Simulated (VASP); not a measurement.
# Ni (Im-3m) in VASP: single point with PBEsol

Aim: the single point of Ni with PBEsol.

Program: VASP 6.6.1. These are calculated values, not measurements. Logs are shortened: lines on timing, memory, paths and dates and some standing lists are left out, and cuts for length are marked.

### 1 The cell of the first run

Symmetry: Im-3m, No. 229, cubic system. The conventional cell has a = 2.756 Å, b = 2.756 Å, c = 2.756 Å, α = 90.00°, β = 90.00°, γ = 90.00°. Within 3.2 Å of Ni (site symmetry m-3m) lie 14 Ni at 2.39 to 2.76 Å.

This isn't the form of Ni at room conditions, which is fcc.

### 2 Single point, PBEsol, collinear spin, ferromagnetic start

INCAR reads:

```
PREC     = Accurate       # precision mode
ENCUT    = 600            # plane-wave cutoff, eV
EDIFF    = 1E-6           # SCF threshold, eV
ISMEAR   = 0              # smearing method
SIGMA    = 0.1            # smearing width, eV
LREAL    = False          # projectors in reciprocal space
LASPH    = True           # aspherical terms in the spheres
NELM     = 200            # most SCF steps
ALGO     = Normal         # electronic algorithm
ISIF     = 2              # what is computed and relaxed
LWAVE    = False          # write WAVECAR
LCHARG   = True           # write CHGCAR
ISPIN    = 2              # spin polarisation
MAGMOM   = 0.63           # initial moments
LORBIT   = 11             # projections on sites
LMAXMIX  = 4              # l up to which the mixer works
GGA      = PS             # functional
LELF     = True           # ELF
LVHAR    = True         
NBANDS   = 15             # bands
GGA_COMPAT= False
```

KPOINTS reads:

```
regular mesh
0
Gamma
  8 8 8
```

POSCAR reads:

```
Ni
1.0
   -1.3781995592      1.3781995592      1.3781995592
    1.3781995592     -1.3781995592      1.3781995592
    1.3781995592      1.3781995592     -1.3781995592
Ni
1
Direct
    0.0000000000      0.0000000000      0.0000000000
```

Potentials or basis: VASP PAW PBE potentials, release 64 (Ni).

On the command line:

```sh
$ cat potpaw_PBE.64/Ni/POTCAR > POTCAR
$ mpirun -np 1 vasp_std > vasp.out
```

OUTCAR:

```text
PREC = Accurate
   ENCUT = 600
   EDIFF = 1E-6
   ISMEAR = 0
   LREAL = False
   LASPH = True
   NELM = 200
   ISIF = 2
   ISPIN = 2
   LORBIT = 11
   GGA = PS

 ion  position               nearest neighbor table
   1  0.000  0.000  0.000-

  LATTYP: Found a body centered cubic cell.
 ALAT       =     2.7563991184

  Lattice vectors:

 A1 = (  -1.3781995592,   1.3781995592,   1.3781995592)
 A2 = (   1.3781995592,  -1.3781995592,   1.3781995592)
 A3 = (   1.3781995592,   1.3781995592,  -1.3781995592)

Analysis of symmetry for initial positions (statically):
=====================================================================
 Subroutine PRICEL returns:
 Original cell was already a primitive cell.

 Routine SETGRP: Setting up the symmetry group for a
 body centered cubic supercell.

 Subroutine GETGRP returns: Found 48 space group operations
 (whereof 48 operations were pure point group operations)
 out of a pool of 48 trial point group operations.

The static configuration has the point symmetry O_h .

Analysis of symmetry for dynamics (positions and initial velocities):
=====================================================================
 Subroutine PRICEL returns:
 Original cell was already a primitive cell.

 Routine SETGRP: Setting up the symmetry group for a
 body centered cubic supercell.

 Subroutine GETGRP returns: Found 48 space group operations
 (whereof 48 operations were pure point group operations)
 out of a pool of 48 trial point group operations.

The dynamic configuration has the point symmetry O_h .

Analysis of structural, dynamic, and magnetic symmetry:
=====================================================================
 Subroutine PRICEL returns:
 Original cell was already a primitive cell.

 Routine SETGRP: Setting up the symmetry group for a
 body centered cubic supercell.

 Subroutine GETGRP returns: Found 48 space group operations
 (whereof 48 operations were pure point group operations)
 out of a pool of 48 trial point group operations.

The overall configuration has the point symmetry O_h .

 Subroutine INISYM returns: Found 48 space group operations
 (whereof 48 operations are pure point group operations),
 and found     1 'primitive' translations

----------------------------------------------------------------------------------------

                                     Primitive cell

  volume of cell :      10.4712

  direct lattice vectors                    reciprocal lattice vectors
    -1.378199559  1.378199559  1.378199559     0.000000000  0.362792164  0.362792164
     1.378199559 -1.378199559  1.378199559     0.362792164  0.000000000  0.362792164
     1.378199559  1.378199559 -1.378199559     0.362792164  0.362792164  0.000000000

  length of vectors
     2.387111660  2.387111660  2.387111660     0.513065598  0.513065598  0.513065598

  position of ions in fractional coordinates (direct lattice)
     0.000000000  0.000000000  0.000000000

  ion indices of the primitive-cell ions
   primitive index   ion index
                 1           1

----------------------------------------------------------------------------------------

 KPOINTS: regular mesh

Automatic generation of k-mesh.
 Grid dimensions read from file:
 generate k-points for:    8    8    8

 Generating k-lattice:

  Cartesian coordinates                     Fractional coordinates (reciprocal lattice)
     0.000000000  0.045349020  0.045349020     0.125000000  0.000000000  0.000000000
     0.045349020  0.000000000  0.045349020     0.000000000  0.125000000  0.000000000
     0.045349020  0.045349020  0.000000000     0.000000000  0.000000000  0.125000000

  Length of vectors
     0.064133200  0.064133200  0.064133200

  Shift w.r.t. Gamma in fractional coordinates (k-lattice)
     0.000000000  0.000000000  0.000000000

 Subroutine IBZKPT returns following result:
 ===========================================

 Found     29 irreducible k-points:

 Following reciprocal coordinates:
            Coordinates               Weight
  0.000000  0.000000  0.000000      1.000000
  0.125000  0.000000  0.000000     12.000000
  0.250000  0.000000  0.000000     12.000000
  0.375000  0.000000  0.000000     12.000000
  0.500000  0.000000  0.000000      6.000000
  0.125000  0.125000  0.000000     24.000000
[... 16 lines left out ...]
 -0.250000  0.250000  0.250000      6.000000
 -0.375000  0.375000  0.250000     24.000000
 [... further k-points ...]
   k-points           NKPTS =     29   k-points in BZ     NKDIM =     29   number of bands    NBANDS=     15
   number of dos      NEDOS =    301   number of ions     NIONS =      1
   total plane-waves  NPLWV =   8000
   dimension x,y,z NGX =    20 NGY =   20 NGZ =   20
   dimension x,y,z NGXF=    40 NGYF=   40 NGZF=   40
   ions per type =               1
   NGX,Y,Z   is equivalent  to a cutoff of  13.93, 13.93, 13.93 a.u.
   NGXF,Y,Z  is equivalent  to a cutoff of  27.86, 27.86, 27.86 a.u.
 SYSTEM =  unknown system
   PREC   = accura    normal or accurate (medium, high low for compatibility)
   ISTART =      0    job   : 0-new  1-cont  2-samecut
   ICHARG =      2    charge: 1-file 2-atom 10-const
   ISPIN  =      2    spin polarized calculation?
   LNONCOLLINEAR =      F non collinear calculations
   LSORBIT =      F    spin-orbit coupling
   LASPH  =      T    aspherical Exc in radial PAW
   ENCUT  =  600.0 eV  44.10 Ry    6.64 a.u.   4.77  4.77  4.77*2*pi/ulx,y,z
   NELM   =    200;   NELMIN=  2; NELMDL= -5     # of ELM steps
   EDIFF  = 0.1E-05   stopping-criterion for ELM
   LREAL  =      F    real-space projection
   EDIFFG = 0.1E-04   stopping-criterion for IOM
   NSW    =      0    number of steps for IOM
   IBRION =     -1    ionic relax: 0-MD 1-quasi-New 2-CG
   NFREE  =      0    steps in history (QN), initial steepest desc. (CG)
   ISIF   =      2    stress and relaxation
   ISYM   =      2    0-nonsym 1-usesym 2-fastsym
   POTIM  = 0.5000    time-step for ionic-motion
   TEBEG  =    0.0;   TEEND  =   0.0 temperature during run
   PSTRESS=    0.0 pullay stress
   NELECT =      10.0000    total number of electrons
   NUPDOWN=      -1.0000    fix difference up-down
   EMIN   =  10.00;   EMAX   =-10.00  energy-range for DOS
   EFERMI =   0.00;   METHOD = LEGACY
   ISMEAR =     0;   SIGMA  =   0.10  broadening in eV -4-tet -1-fermi 0-gaus
   EFERMI_NEDOS =   21; number of points for ismear=-14 and -15
   IALGO  =     38    algorithm
   IMIX   =      4    mixing-type and parameters
     AMIX     =   0.40;   BMIX     =  1.00
     AMIX_MAG =   1.60;   BMIX_MAG =  1.00
  volume/ion in A,a.u.               =      10.47        70.66
  Fermi-wavevector in a.u.,A,eV,Ry     =   1.612165  3.046549 35.362560  2.599075
  Thomas-Fermi vector in A             =   2.707438
   LORBIT       =     11    0 simple, 1 ext, 2 COOP (PROOUT), +10 PAW based schemes
   GGA     = PS    functional components
   LHFCALC =     F    Hartree Fock is set to
   AEXX    =    0.0000 exact exchange contribution
   IVDW    =     0    specifies the selected vdW correction
   LEPSILON=     F    determine dielectric tensor
   LRPA    =     F    only Hartree local field effects (RPA)
 spin polarized calculation
 Gauss-broadening in eV      SIGMA  =   0.10
  energy-cutoff  :      600.00
  volume of cell :       10.47
 maximum number of plane-waves:       370
   NGX =  9   NGY =  9   NGZ =  9

 number of electron      10.0000005 magnetization       0.5435883

 Free energy of the ion-electron system (eV)
  ---------------------------------------------------
  ext. energy  EPLUGINS =         0.00000000
  ---------------------------------------------------
  free energy    TOTEN  =        -6.03394231 eV

  energy without entropy =       -6.02589606  energy(sigma->0) =       -6.02991919

 E-fermi :   9.6177     XC(G=0): -13.6563

 val. band max:        9.6106644776   @ k =   0.3750   0.1250   0.0000
 cond. band min:       9.6233810807   @ k =   0.5000   0.0000   0.0000
 fundamental gap:      0.0127166031
 Fermi energy:         9.6176776541

 spin component 1

 k-point     1 :       0.0000    0.0000    0.0000
  band No.  band energies     occupation
      1       0.4062      1.00000
      2       7.2380      1.00000
      3       7.2380      1.00000
      4       7.2380      1.00000
      5       8.7609      1.00000
      6       8.7609      1.00000
      7      36.4357      0.00000
      8      36.4357      0.00000
      9      36.4357      0.00000
     10      41.5908      0.00000
     11      41.5908      0.00000
     12      42.9319      0.00000
     13      42.9319      0.00000
     14      42.9319      0.00000
     15      43.5140      0.00000
[... 397 lines left out ...]
 k-point    24 :      -0.3750    0.3750    0.2500
  band No.  band energies     occupation
      1       5.5916      1.00000
      2       6.3437      1.00000
      3       7.6435      1.00000
      4       8.0809      1.00000
      5       9.0595      1.00000
      6      11.6396      0.00000
      7      21.3152      0.00000
      8      24.4284      0.00000
      9      27.6539      0.00000
     10      31.2394      0.00000
     11      41.2148      0.00000
     12      43.8053      0.00000
     13      46.5280      0.00000
     14      52.1608      0.00000
     15      54.7321      0.00000

 [... further k-points ...]

 spin component 2

 k-point     1 :       0.0000    0.0000    0.0000
  band No.  band energies     occupation
      1       0.4162      1.00000
      2       7.8975      1.00000
      3       7.8975      1.00000
      4       7.8975      1.00000
      5       9.2169      1.00000
      6       9.2169      1.00000
      7      36.3728      0.00000
      8      36.3728      0.00000
      9      36.3728      0.00000
     10      41.5532      0.00000
     11      41.5532      0.00000
     12      43.1027      0.00000
     13      43.1027      0.00000
     14      43.1027      0.00000
     15      43.6867      0.00000
[... 397 lines left out ...]
 k-point    24 :      -0.3750    0.3750    0.2500
  band No.  band energies     occupation
      1       5.8162      1.00000
      2       6.6877      1.00000
      3       8.2889      1.00000
      4       8.7010      1.00000
      5       9.7877      0.00809
      6      11.9029      0.00000
      7      21.4827      0.00000
      8      24.5728      0.00000
      9      27.7227      0.00000
     10      31.3055      0.00000
     11      41.3236      0.00000
     12      43.9011      0.00000
     13      46.6278      0.00000
     14      52.2217      0.00000
     15      55.4820      0.00000

 [... further k-points ...]

------------------------ aborting loop because EDIFF is reached ----------------------------------------

  FORCE on cell =-STRESS in cart. coord.  units (eV):
  Direction    XX          YY          ZZ          XY          YZ          ZX
  --------------------------------------------------------------------------------------
  -------------------------------------------------------------------------------------
  Total        0.0114329      0.0114329      0.0114329     -0.0000000     -0.0000000      0.0000000
  in kB        1.7493210      1.7493210      1.7493210     -0.0000000     -0.0000000      0.0000000
  external PRESSURE =       1.7493210 kB  Pullay stress =       0.0000000 kB

 VOLUME and BASIS-vectors are now :
 -----------------------------------------------------------------------------
  energy-cutoff  :      600.00
  volume of cell :       10.47
      direct lattice vectors                 reciprocal lattice vectors
    -1.378199559  1.378199559  1.378199559     0.000000000  0.362792164  0.362792164
     1.378199559 -1.378199559  1.378199559     0.362792164  0.000000000  0.362792164
     1.378199559  1.378199559 -1.378199559     0.362792164  0.362792164  0.000000000

 POSITION                                       TOTAL-FORCE (eV/Angst)
 -----------------------------------------------------------------------------------
      0.00000      0.00000      0.00000         0.000000      0.000000      0.000000
 -----------------------------------------------------------------------------------
    total drift:                                0.000000     -0.000000      0.000000

  FREE ENERGIE OF THE ION-ELECTRON SYSTEM (eV)
  ---------------------------------------------------
  free  energy   TOTEN  =        -6.0339423122 eV

  energy  without entropy=       -6.0258960649  energy(sigma->0) =       -6.02991919

 total charge

# of ion       s       p       d       tot
------------------------------------------
    1        0.510   0.524   8.356   9.390

 magnetization (x)

# of ion       s       p       d       tot
------------------------------------------
    1       -0.005  -0.015   0.566   0.546
```

Wall time 23 s (1 thread of Intel Xeon (Emerald Rapids), shared host); peak memory 0.13 GiB.

Results:

| Quantity | Value |
| --- | --- |
| Free energy | -6.0339 eV |
| Pressure | 0.2 GPa |
| Net moment | 0.54 μB per cell |
| Site moments | Ni +0.55 μB |
| Valence electrons inside the program's atomic spheres | Ni 9.39 |

Levels at points of the mesh, in eV from the Fermi level:
Spin up:
| k point | band 3 | band 4 | band 5 | band 6 | band 7 | band 8 |
| --- | --- | --- | --- | --- | --- | --- |
| (0.00, 0.00, 0.00) | -2.38 | -2.38 | -0.86 | -0.86 | 26.82 | 26.82 |
| (0.50, 0.00, 0.00) | -0.95 | -0.69 | 0.01 | 0.17 | 6.76 | 19.41 |
| (0.50, 0.50, 0.50) | -0.23 | -0.23 | -0.23 | 9.95 | 9.95 | 9.95 |
Spin down:
| k point | band 2 | band 3 | band 4 | band 5 | band 6 | band 7 | band 8 | band 9 |
| --- | --- | --- | --- | --- | --- | --- | --- | --- |
| (0.00, 0.00, 0.00) | -1.72 | -1.72 | -1.72 | -0.40 | -0.40 | 26.76 | 26.76 | 26.76 |
| (0.50, 0.00, 0.00) | -2.76 | -0.41 | -0.22 | 0.17 | 0.76 | 7.12 | 19.38 | 20.65 |
| (0.50, 0.50, 0.50) | -4.08 | 0.52 | 0.52 | 0.52 | 10.01 | 10.01 | 10.01 | 16.17 |

Caveat: the k points lie up to 0.40 Å⁻¹ apart; the PAW data sets were made with another functional, which shifts forces and pressure a little.
